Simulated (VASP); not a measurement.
# Bi (Im-3m) in VASP: further runs

Runs on Bi. Level: PBEsol. Tasks: single point.

Program: VASP 6.6.1. These are calculated values, not measurements. Logs are shortened: lines on timing, memory, paths and dates and some standing lists are left out, and cuts for length are marked.

**1. The cell of the first run**

It takes space group Im-3m (No. 229, cubic). Conventional cell: a = 3.874 Å, b = 3.874 Å, c = 3.874 Å, α = 90.00°, β = 90.00°, γ = 90.00°. Bi (site symmetry m-3m) has 14 Bi at 3.35 to 3.87 Å within 4.4 Å.

This isn't the form of Bi at room conditions, which is rhombohedral.

**2. Single point, PBEsol (29.06 Å³/atom)**

The input, INCAR:

```
ALGO = Normal ; EDIFF = 1E-6
ENCUT = 500 ; GGA = PS
GGA_COMPAT = False ; ISIF = 2
ISMEAR = 1 ; LASPH = True
LCHARG = False ; LREAL = False
LWAVE = False ; NBANDS = 14
NELM = 120 ; PREC = Accurate
SIGMA = 0.2
```

The input, KPOINTS:

```
k-points
0
Gamma
  16 16 16
```

The input, POSCAR:

```
Bi
1.0
   -1.9368777430      1.9368777430      1.9368777430
    1.9368777430     -1.9368777430      1.9368777430
    1.9368777430      1.9368777430     -1.9368777430
Bi
1
Direct
    0.0000000000      0.0000000000      0.0000000000
```

Potentials or basis: VASP PAW PBE potentials, release 64 (Bi_d).

Command:

```sh
$ cat potpaw_PBE.64/Bi_d/POTCAR > POTCAR
$ mpirun -np 1 vasp_std > vasp.out
```

OUTCAR:

```text
EDIFF = 1E-6
   ENCUT = 500
   GGA = PS
   ISIF = 2
   ISMEAR = 1
   LASPH = True
   LREAL = False
   NELM = 120
   PREC = Accurate

 ion  position               nearest neighbor table
   1  0.000  0.000  0.000-

  LATTYP: Found a body centered cubic cell.
 ALAT       =     3.8737554860

  Lattice vectors:

 A1 = (  -1.9368777430,   1.9368777430,   1.9368777430)
 A2 = (   1.9368777430,  -1.9368777430,   1.9368777430)
 A3 = (   1.9368777430,   1.9368777430,  -1.9368777430)

Analysis of symmetry for initial positions (statically):
=====================================================================
 Subroutine PRICEL returns:
 Original cell was already a primitive cell.

 Routine SETGRP: Setting up the symmetry group for a
 body centered cubic supercell.

 Subroutine GETGRP returns: Found 48 space group operations
 (whereof 48 operations were pure point group operations)
 out of a pool of 48 trial point group operations.

The static configuration has the point symmetry O_h .

Analysis of symmetry for dynamics (positions and initial velocities):
=====================================================================
 Subroutine PRICEL returns:
 Original cell was already a primitive cell.

 Routine SETGRP: Setting up the symmetry group for a
 body centered cubic supercell.

 Subroutine GETGRP returns: Found 48 space group operations
 (whereof 48 operations were pure point group operations)
 out of a pool of 48 trial point group operations.

The dynamic configuration has the point symmetry O_h .

 Subroutine INISYM returns: Found 48 space group operations
 (whereof 48 operations are pure point group operations),
 and found     1 'primitive' translations

----------------------------------------------------------------------------------------

                                     Primitive cell

  volume of cell :      29.0648

  direct lattice vectors                    reciprocal lattice vectors
    -1.936877743  1.936877743  1.936877743     0.000000000  0.258147424  0.258147424
     1.936877743 -1.936877743  1.936877743     0.258147424  0.000000000  0.258147424
     1.936877743  1.936877743 -1.936877743     0.258147424  0.258147424  0.000000000

  length of vectors
     3.354770659  3.354770659  3.354770659     0.365075588  0.365075588  0.365075588

  position of ions in fractional coordinates (direct lattice)
     0.000000000  0.000000000  0.000000000

  ion indices of the primitive-cell ions
   primitive index   ion index
                 1           1

----------------------------------------------------------------------------------------

 KPOINTS: k-points

Automatic generation of k-mesh.
 Grid dimensions read from file:
 generate k-points for:   16   16   16

 Generating k-lattice:

  Cartesian coordinates                     Fractional coordinates (reciprocal lattice)
     0.000000000  0.016134214  0.016134214     0.062500000  0.000000000  0.000000000
     0.016134214  0.000000000  0.016134214     0.000000000  0.062500000  0.000000000
     0.016134214  0.016134214  0.000000000     0.000000000  0.000000000  0.062500000

  Length of vectors
     0.022817224  0.022817224  0.022817224

  Shift w.r.t. Gamma in fractional coordinates (k-lattice)
     0.000000000  0.000000000  0.000000000

 Subroutine IBZKPT returns following result:
 ===========================================

 Found    145 irreducible k-points:

 Following reciprocal coordinates:
            Coordinates               Weight
  0.000000  0.000000  0.000000      1.000000
  0.062500  0.000000  0.000000     12.000000
  0.125000  0.000000  0.000000     12.000000
  0.187500  0.000000  0.000000     12.000000
  0.250000  0.000000  0.000000     12.000000
  0.312500  0.000000  0.000000     12.000000
[... 16 lines left out ...]
  0.187500  0.187500  0.000000     24.000000
  0.250000  0.187500  0.000000     48.000000
 [... further k-points ...]
   k-points           NKPTS =    145   k-points in BZ     NKDIM =    145   number of bands    NBANDS=     14
   number of dos      NEDOS =    301   number of ions     NIONS =      1
   total plane-waves  NPLWV =  13824
   dimension x,y,z NGX =    24 NGY =   24 NGZ =   24
   dimension x,y,z NGXF=    48 NGYF=   48 NGZF=   48
   ions per type =               1
   NGX,Y,Z   is equivalent  to a cutoff of  11.89, 11.89, 11.89 a.u.
   NGXF,Y,Z  is equivalent  to a cutoff of  23.79, 23.79, 23.79 a.u.
 SYSTEM =  unknown system
   PREC   = accura    normal or accurate (medium, high low for compatibility)
   ISTART =      0    job   : 0-new  1-cont  2-samecut
   ICHARG =      2    charge: 1-file 2-atom 10-const
   ISPIN  =      1    spin polarized calculation?
   LNONCOLLINEAR =      F non collinear calculations
   LSORBIT =      F    spin-orbit coupling
   LASPH  =      T    aspherical Exc in radial PAW
   ENCUT  =  500.0 eV  36.75 Ry    6.06 a.u.   6.12  6.12  6.12*2*pi/ulx,y,z
   NELM   =    120;   NELMIN=  2; NELMDL= -5     # of ELM steps
   EDIFF  = 0.1E-05   stopping-criterion for ELM
   LREAL  =      F    real-space projection
   EDIFFG = 0.1E-04   stopping-criterion for IOM
   NSW    =      0    number of steps for IOM
   IBRION =     -1    ionic relax: 0-MD 1-quasi-New 2-CG
   NFREE  =      0    steps in history (QN), initial steepest desc. (CG)
   ISIF   =      2    stress and relaxation
   ISYM   =      2    0-nonsym 1-usesym 2-fastsym
   POTIM  = 0.5000    time-step for ionic-motion
   TEBEG  =    0.0;   TEEND  =   0.0 temperature during run
   PSTRESS=    0.0 pullay stress
   NELECT =      15.0000    total number of electrons
   NUPDOWN=      -1.0000    fix difference up-down
   EMIN   =  10.00;   EMAX   =-10.00  energy-range for DOS
   EFERMI =   0.00;   METHOD = LEGACY
   ISMEAR =     1;   SIGMA  =   0.20  broadening in eV -4-tet -1-fermi 0-gaus
   EFERMI_NEDOS =   21; number of points for ismear=-14 and -15
   IALGO  =     38    algorithm
   IMIX   =      4    mixing-type and parameters
     AMIX     =   0.40;   BMIX     =  1.00
     AMIX_MAG =   1.60;   BMIX_MAG =  1.00
  volume/ion in A,a.u.               =      29.06       196.14
  Fermi-wavevector in a.u.,A,eV,Ry     =   1.313156  2.481505 23.461602  1.724379
  Thomas-Fermi vector in A             =   2.443499
   LORBIT       =      0    0 simple, 1 ext, 2 COOP (PROOUT), +10 PAW based schemes
   GGA     = PS    functional components
   LHFCALC =     F    Hartree Fock is set to
   AEXX    =    0.0000 exact exchange contribution
   IVDW    =     0    specifies the selected vdW correction
   LEPSILON=     F    determine dielectric tensor
   LRPA    =     F    only Hartree local field effects (RPA)
 non-spin polarized calculation
 Methfessel and Paxton  Order N= 1 SIGMA  =   0.20
  energy-cutoff  :      500.00
  volume of cell :       29.06
 maximum number of plane-waves:       749
   NGX = 13   NGY = 13   NGZ = 13

 number of electron      15.0000001 magnetization

 Free energy of the ion-electron system (eV)
  ---------------------------------------------------
  ext. energy  EPLUGINS =         0.00000000
  ---------------------------------------------------
  free energy    TOTEN  =        -4.21271946 eV

  energy without entropy =       -4.21244123  energy(sigma->0) =       -4.21262672

 E-fermi :   8.6108     XC(G=0): -10.7695

 val. band max:        8.5808984808   @ k =  -0.1875   0.2500   0.1250
 cond. band min:       8.6123850012   @ k =   0.3125   0.1250   0.0625
 fundamental gap:      0.0314865205
 Fermi energy:         8.6107564920

 k-point     1 :       0.0000    0.0000    0.0000
  band No.  band energies     occupation
      1     -14.3879      2.00000
      2     -14.3879      2.00000
      3     -14.3879      2.00000
      4     -14.2255      2.00000
      5     -14.2255      2.00000
      6      -5.4050      2.00000
      7      14.2506      0.00000
      8      14.2506      0.00000
      9      14.2506      0.00000
     10      18.6444      0.00000
     11      19.1109      0.00000
     12      19.1109      0.00000
     13      19.1109      0.00000
     14      20.7676      0.00000

 k-point     2 :       0.0625    0.0000    0.0000
  band No.  band energies     occupation
      1     -14.3899      2.00000
      2     -14.3847      2.00000
      3     -14.3781      2.00000
      4     -14.2278      2.00000
      5     -14.2259      2.00000
      6      -5.3275      2.00000
      7      13.4049      0.00000
      8      13.9958      0.00000
      9      14.1705      0.00000
     10      18.3792      0.00000
     11      18.7699      0.00000
     12      18.9981      0.00000
     13      19.2842      0.00000
     14      21.1109      0.00000

 k-point     3 :       0.1250    0.0000    0.0000
  band No.  band energies     occupation
      1     -14.3956      2.00000
      2     -14.3762      2.00000
      3     -14.3500      2.00000
      4     -14.2340      2.00000
      5     -14.2269      2.00000
      6      -5.0959      2.00000
      7      11.6813     -0.00000
      8      13.3707      0.00000
      9      13.9372      0.00000
     10      17.3903      0.00000
     11      18.1865      0.00000
     12      18.8820      0.00000
     13      20.2449      0.00000
     14      21.9762      0.00000

 k-point     4 :       0.1875    0.0000    0.0000
  band No.  band energies     occupation
      1     -14.4039      2.00000
      2     -14.3653      2.00000
      3     -14.3076      2.00000
      4     -14.2417      2.00000
      5     -14.2283      2.00000
      6      -4.7141      2.00000
      7       9.7729     -0.00000
      8      12.6078     -0.00000
      9      13.5870      0.00000
     10      16.5633      0.00000
     11      17.6404      0.00000
     12      18.9854      0.00000
     13      20.8086      0.00000
     14      23.1713      0.00000

 k-point     5 :       0.2500    0.0000    0.0000
  band No.  band energies     occupation
      1     -14.4138      2.00000
      2     -14.3569      2.00000
      3     -14.2570      2.00000
      4     -14.2470      2.00000
      5     -14.2300      2.00000
      6      -4.1918      2.00000
      7       7.9027      2.00001
      8      11.8626     -0.00000
      9      13.1889      0.00000
     10      15.9152      0.00000
     11      17.1844      0.00000
[... 276 lines left out ...]
 k-point    22 :       0.4375    0.1250    0.0000
  band No.  band energies     occupation
      1     -14.4231      2.00000
      2     -14.3496      2.00000
      3     -14.2408      2.00000
      4     -14.2357      2.00000
      5     -14.1382      2.00000
      6      -1.8170      2.00000
      7       3.4076      2.00000
      8       8.8394     -0.06863
      9      11.5389     -0.00000
     10      15.9036      0.00000
     11      18.3302      0.00000
     12      20.6701      0.00000
     13      21.6817      0.00000
     14      27.0668      0.00000

 k-point    23 :       0.1875    0.1875    0.0000
  band No.  band energies     occupation
      1     -14.4024      2.00000
      2     -14.3506      2.00000
      3     -14.2537      2.00000
      4     -14.2385      2.00000
      5     -14.2079      2.00000
      6      -3.4139      2.00000
      7       6.6087      2.00000
      8       9.3950     -0.00000
      9      12.0750     -0.00000
     10      17.0170      0.00000
     11      17.8339      0.00000
     12      20.4712      0.00000
     13      21.8073      0.00000
     14      23.3831      0.00000

 k-point    24 :       0.2500    0.1875    0.0000
  band No.  band energies     occupation
      1     -14.4054      2.00000
      2     -14.3396      2.00000
      3     -14.2510      2.00000
      4     -14.2421      2.00000
      5     -14.1826      2.00000
      6      -2.7769      2.00000
      7       5.4882      2.00000
      8       8.4523      1.97600
      9      11.7108     -0.00000
     10      16.8729      0.00000
     11      18.2675      0.00000
     12      20.6318      0.00000
     13      22.9197      0.00000
     14      23.1311      0.00000

 [... further k-points ...]

------------------------ aborting loop because EDIFF is reached ----------------------------------------

  FORCE on cell =-STRESS in cart. coord.  units (eV):
  Direction    XX          YY          ZZ          XY          YZ          ZX
  --------------------------------------------------------------------------------------
  -------------------------------------------------------------------------------------
  Total        0.3407185      0.3407185      0.3407185     -0.0000000     -0.0000000     -0.0000000
  in kB       18.7819087     18.7819087     18.7819087     -0.0000000     -0.0000000     -0.0000000
  external PRESSURE =      18.7819087 kB  Pullay stress =       0.0000000 kB

 VOLUME and BASIS-vectors are now :
 -----------------------------------------------------------------------------
  energy-cutoff  :      500.00
  volume of cell :       29.06
      direct lattice vectors                 reciprocal lattice vectors
    -1.936877743  1.936877743  1.936877743     0.000000000  0.258147424  0.258147424
     1.936877743 -1.936877743  1.936877743     0.258147424  0.000000000  0.258147424
     1.936877743  1.936877743 -1.936877743     0.258147424  0.258147424  0.000000000

 POSITION                                       TOTAL-FORCE (eV/Angst)
 -----------------------------------------------------------------------------------
      0.00000      0.00000      0.00000        -0.000000      0.000000      0.000000
 -----------------------------------------------------------------------------------
    total drift:                               -0.000000      0.000000      0.000000

  FREE ENERGIE OF THE ION-ELECTRON SYSTEM (eV)
  ---------------------------------------------------
  free  energy   TOTEN  =        -4.2127194620 eV

  energy  without entropy=       -4.2124412339  energy(sigma->0) =       -4.21262672
```

Run time: 19 s. Hardware: 1 thread of Intel Xeon 8481C, shared host; peak memory 0.17 GiB.

Results:

- Free energy: -4.2127 eV
- Pressure: 1.9 GPa
- Band gap on the k mesh: zero (an odd number of electrons rules out a gap without spin polarisation)

Caveat: the PAW data sets were made with another functional, which shifts forces and pressure a little; spin-orbit coupling is left out, which moves the levels of the heavy elements.

**3. Single point, PBEsol (28.17 Å³/atom)**

This run uses another cell than the first one, of 28.17 Å³/atom.

The input, INCAR:

```
PREC = Accurate
ENCUT = 500
EDIFF = 1E-6
ISMEAR = 1
SIGMA = 0.2
LREAL = F
LASPH = T
NELM = 120
ALGO = Normal
ISIF = 2
LWAVE = F
LCHARG = F
GGA = PS
NBANDS = 14
GGA_COMPAT = F
```

The input, KPOINTS:

```
Automatic mesh
0
Gamma
  16 16 16
```

The input, POSCAR:

```
Bi
1.0
   -1.9167004658      1.9167004658      1.9167004658
    1.9167004658     -1.9167004658      1.9167004658
    1.9167004658      1.9167004658     -1.9167004658
Bi
1
Direct
    0.0000000000      0.0000000000      0.0000000000
```

Potentials or basis: VASP PAW PBE potentials, release 64 (Bi_d).

Command:

```sh
$ cat potpaw_PBE.64/Bi_d/POTCAR > POTCAR
$ mpirun -np 1 vasp_std > vasp.out
```

OUTCAR:

```text
PREC = Accurate
   ENCUT = 500
   EDIFF = 1E-6
   ISMEAR = 1
   LREAL = F
   LASPH = T
   NELM = 120
   ISIF = 2
   GGA = PS

 ion  position               nearest neighbor table
   1  0.000  0.000  0.000-

  LATTYP: Found a body centered cubic cell.
 ALAT       =     3.8334009316

  Lattice vectors:

 A1 = (  -1.9167004658,   1.9167004658,   1.9167004658)
 A2 = (   1.9167004658,  -1.9167004658,   1.9167004658)
 A3 = (   1.9167004658,   1.9167004658,  -1.9167004658)

Analysis of symmetry for initial positions (statically):
=====================================================================
 Subroutine PRICEL returns:
 Original cell was already a primitive cell.

 Routine SETGRP: Setting up the symmetry group for a
 body centered cubic supercell.

 Subroutine GETGRP returns: Found 48 space group operations
 (whereof 48 operations were pure point group operations)
 out of a pool of 48 trial point group operations.

The static configuration has the point symmetry O_h .

Analysis of symmetry for dynamics (positions and initial velocities):
[... 166 lines left out ...]
      1     -13.9981      2.00000
      2     -13.9981      2.00000
      3     -13.9981      2.00000
      4     -13.8184      2.00000
      5     -13.8184      2.00000
      6      -5.2263      2.00000
      7      14.9225      0.00000
      8      14.9225      0.00000
      9      14.9225      0.00000
     10      19.5197      0.00000
     11      19.5327      0.00000
     12      19.5327      0.00000
     13      19.5327      0.00000
     14      21.4106      0.00000
[... 377 lines left out ...]
      1     -14.0185      2.00000
      2     -13.9462      2.00000
      3     -13.8466      2.00000
      4     -13.8366      2.00000
      5     -13.7716      2.00000
      6      -2.4732      2.00000
      7       5.8490      2.00000
      8       8.8501      2.02652
      9      12.2184     -0.00000
     10      17.4615      0.00000
     11      18.8177      0.00000
     12      21.2293      0.00000
     13      23.5830      0.00000
     14      23.7263      0.00000

 [... further k-points ...]

------------------------ aborting loop because EDIFF is reached ----------------------------------------

  FORCE on cell =-STRESS in cart. coord.  units (eV):
  Direction    XX          YY          ZZ          XY          YZ          ZX
  --------------------------------------------------------------------------------------
  -------------------------------------------------------------------------------------
  Total        0.7393694      0.7393694      0.7393694      0.0000000      0.0000000      0.0000000
  in kB       42.0580699     42.0580699     42.0580699      0.0000000      0.0000000      0.0000000
  external PRESSURE =      42.0580699 kB  Pullay stress =       0.0000000 kB

 VOLUME and BASIS-vectors are now :
 -----------------------------------------------------------------------------
  energy-cutoff  :      500.00
  volume of cell :       28.17
      direct lattice vectors                 reciprocal lattice vectors
    -1.916700466  1.916700466  1.916700466     0.000000000  0.260864965  0.260864965
     1.916700466 -1.916700466  1.916700466     0.260864965  0.000000000  0.260864965
     1.916700466  1.916700466 -1.916700466     0.260864965  0.260864965  0.000000000

 POSITION                                       TOTAL-FORCE (eV/Angst)
 -----------------------------------------------------------------------------------
      0.00000      0.00000      0.00000        -0.000000     -0.000000      0.000000
 -----------------------------------------------------------------------------------
    total drift:                                0.000000      0.000000     -0.000000

  FREE ENERGIE OF THE ION-ELECTRON SYSTEM (eV)
  ---------------------------------------------------
  free  energy   TOTEN  =        -4.1954857443 eV

  energy  without entropy=       -4.1959038287  energy(sigma->0) =       -4.19562511
```

stdout:

```text
POSCAR found type information on POSCAR Bi
 POSCAR found :  1 types and       1 ions
 scaLAPACK will be used
 -----------------------------------------------------------------------------
|                                                                             |
|                                                                             |
|     You enforced a specific xc type in the INCAR file but a different       |
|     I HOPE YOU KNOW WHAT YOU ARE DOING!                                     |
|                                                                             |
 -----------------------------------------------------------------------------

 LDA part: xc-table for (Slater+PW92), standard interpolation
 POSCAR, INCAR and KPOINTS ok, starting setup
 FFT: planning ... GRIDC
 FFT: planning ... GRID_SOFT
 FFT: planning ... GRID
 WAVECAR not read
 entering main loop
```

It took 15 s on 1 thread of Intel Xeon 8481C, shared host; peak memory 0.17 GiB.

What came out:

```yaml
Free_energy: -4.1955 eV
Pressure: 4.2 GPa
Band_gap_on_the_k_mesh: zero (an odd number of electrons rules out a gap without spin polarisation)
```

Levels at points of the mesh, in eV from the Fermi level:
```tsv
k point	band 3	band 4	band 5	band 6	band 7	band 8	band 9	band 10	band 11	band 12
(0.00, 0.00, 0.00)	-23.03	-22.85	-22.85	-14.26	5.89	5.89	5.89	10.49	10.50	10.50
(0.50, 0.00, 0.00)	-22.86	-22.86	-22.74	-10.61	-5.68	1.78	3.73	6.36	7.86	13.02
(0.50, 0.50, 0.50)	-22.76	-22.76	-22.76	-8.02	-2.03	-2.03	-2.03	3.44	3.44	15.67
```

Caveat: the cell stands under pressure; the PAW data sets were made with another functional, which shifts forces and pressure a little; spin-orbit coupling is left out, which moves the levels of the heavy elements.

The gap in the log of VASP goes by the Fermi energy; the results here count the filled bands.